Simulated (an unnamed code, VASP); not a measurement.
## Zn2SnN2 in VASP and in the unnamed code

```xyz
5
Lattice="4.5554 0.0000 0.0000 -2.2777 3.9451 0.0000 0.0000 0.0000 4.1517" Properties=species:S:1:pos:R:3 pbc="T T T"
Zn    0.0000    2.6301    0.0000
Zn    2.2777    1.3150    0.0000
Sn    0.0000    0.0000    0.0000
N     0.0000    2.6301    2.0759
N     2.2777    1.3150    2.0759
```

Alike in both runs: task single point; functional PBE; k mesh 6 × 6 × 4; occupations gaussian, width 0.1 eV; no spin polarisation.

|  | VASP | unnamed code |
| --- | --- | --- |
| version | VASP 6.6.1 | unnamed code |
| potentials or method | VASP PAW PBE potentials, release 64 (Zn, Sn_d, N), cutoff 520 eV | scalar-relativistic, plane waves, PAW |
| valence electrons in the cell | 48 | 48 |

|  | VASP | unnamed code | unnamed code less VASP |
| --- | --- | --- | --- |
| gap on the k mesh at the Fermi level (eV) | none | none | - |
| pressure (GPa) | 3.8 | 3.5 | -0.27 |
| traceless stress, the component that is largest in VASP (GPa) | -19.00 | -19.34 | -0.334 |

A gap of «none» marks a metal or a gap that the smearing closes.

The k mesh is coarse, so the values compare programs but aren't converged.

Cost of the runs:

- unnamed code: 3.5 s of wall time on 1 thread of an Intel Xeon Platinum 8259CL (Skylake/Cascade Lake), started by `dft run input.yaml --threads 1 --pin off --max-ram 2560MiB --backend cpu --events-out ev --progress --plain --runs-dir out`.

Each time is that of a single run on a shared host, so it is rough. A run may also have computed things that aren't shown. The unnamed code was a development build. These times show the scale of the cost.
